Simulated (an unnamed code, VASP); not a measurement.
TaSe2 in VASP and in the unnamed code

File INCAR:

```
  ALGO = Normal
  DIPOL = 0.5 0.5 0.500
  EDIFF = 1E-6
  ENCUT = 400
  GGA = PE
  GGA_COMPAT = F
  IDIPOL = 3
  ISIF = 2
  ISMEAR = 0
  LASPH = T
  LCHARG = F
  LDIPOL = T
  LREAL = F
  LWAVE = F
  NBANDS = 18
  NELM = 120
  NELMDL = -8
  PREC = Accurate
  SIGMA = 0.05
```

KPOINTS

```
k-points
0
Gamma
  12 12 1
```

The input POSCAR:

```
TaSe2
1.0
    3.4711798160      0.0000000000      0.0000000000
   -1.7355899080      3.0061299010      0.0000000000
    0.0000000000      0.0000000000     26.7041870120
Se Ta
2 1
Direct
    0.3333333333      0.6666666667      0.4372365557
    0.3333333333      0.6666666667      0.5627634443
    0.6666666667      0.3333333333      0.5000000000
```

Input for the unnamed code:

```yaml
crystal:
  lattice:
    - [3.471179816, 0.0, 0.0]
    - [-1.735589908, 3.006129901, 0.0]
    - [0.0, 0.0, 26.704187012]
  atoms:
    - { symbol: Se, position: [0.3333333333, 0.6666666667, 0.4372365557] }
    - { symbol: Ta, position: [0.6666666667, 0.3333333333, 0.5] }
    - { symbol: Se, position: [0.3333333333, 0.6666666667, 0.5627634443] }
  periodic: [true, true, false]
basis:
  ecutwfc: 420
kpoints:
  mp_grid: { grid: [12, 12, 1] }
  band_path:
    path:
      - [0.0, 0.0, 0.0]
      - [0.014353213, 0.0, 0.0]
      - [0.485646787, 0.0, 0.0]
      - [0.055555556, 0.0, 0.0]
      - [0.111111111, 0.0, 0.0]
      - [0.166666667, 0.0, 0.0]
      - [0.222222222, 0.0, 0.0]
      - [0.277777778, 0.0, 0.0]
      - [0.333333333, 0.0, 0.0]
      - [0.388888889, 0.0, 0.0]
      - [0.444444444, 0.0, 0.0]
      - [0.5, 0.0, 0.0]
      - [0.491713169, 0.016573663, 0.0]
      - [0.341620165, 0.316759671, 0.0]
      - [0.481481481, 0.037037037, 0.0]
      - [0.462962963, 0.074074074, 0.0]
      - [0.444444444, 0.111111111, 0.0]
      - [0.425925926, 0.148148148, 0.0]
      - [0.407407407, 0.185185185, 0.0]
      - [0.388888889, 0.222222222, 0.0]
      - [0.37037037, 0.259259259, 0.0]
      - [0.351851852, 0.296296296, 0.0]
      - [0.333333333, 0.333333333, 0.0]
      - [0.325046502, 0.325046502, 0.0]
      - [0.008286831, 0.008286831, 0.0]
      - [0.296296296, 0.296296296, 0.0]
      - [0.259259259, 0.259259259, 0.0]
      - [0.222222222, 0.222222222, 0.0]
      - [0.185185185, 0.185185185, 0.0]
      - [0.148148148, 0.148148148, 0.0]
      - [0.111111111, 0.111111111, 0.0]
      - [0.074074074, 0.074074074, 0.0]
      - [0.037037037, 0.037037037, 0.0]
    npoints: 1
scf:
  occupations: { method: gaussian, width: 0.05 }
  n_extra_bands: 6
hamiltonian:
  xc: pbe
  pseudopotentials: { kind: paw }
output:
  eigenvalues: true
  forces: true
  stress: true
```

Alike in both runs: task single point; functional PBE; k mesh 12 × 12 × 1; occupations gaussian, width 0.05 eV; no spin polarisation.

|  | VASP | unnamed code |
| --- | --- | --- |
| version | VASP 6.6.1 | unnamed code |
| potentials or method | VASP PAW PBE potentials, release 64 (Se, Ta_pv), cutoff 400 eV | plane-wave PAW, scalar-relativistic |
| valence electrons in the cell | 23 | 45 |

```csv
,VASP,unnamed code,unnamed code less VASP
rms of the force components (eV/Å),0.014,0.001,-0.0130
```

With one functional, cell and mesh, what is left measures potentials, basis and numerics. VASP's potentials hold 23 valence electrons a cell and the unnamed code's 45, so a difference there can come from the potentials and not from the codes. The unnamed code's warnings: slab cell height set.

Neither program's run includes spin-orbit coupling.

Time and hardware:

- unnamed code: 7.1 s of wall time on 8 threads of an Intel Xeon at 2.7 GHz, started by `dft run input.yaml --threads 8 --pin off --max-ram 14336MiB --backend cpu --events-out ev --progress --plain --runs-dir out`.

Each run was timed once on a host shared with other jobs, which can slow it. A time includes anything else that the run computed. The unnamed code was a development build.
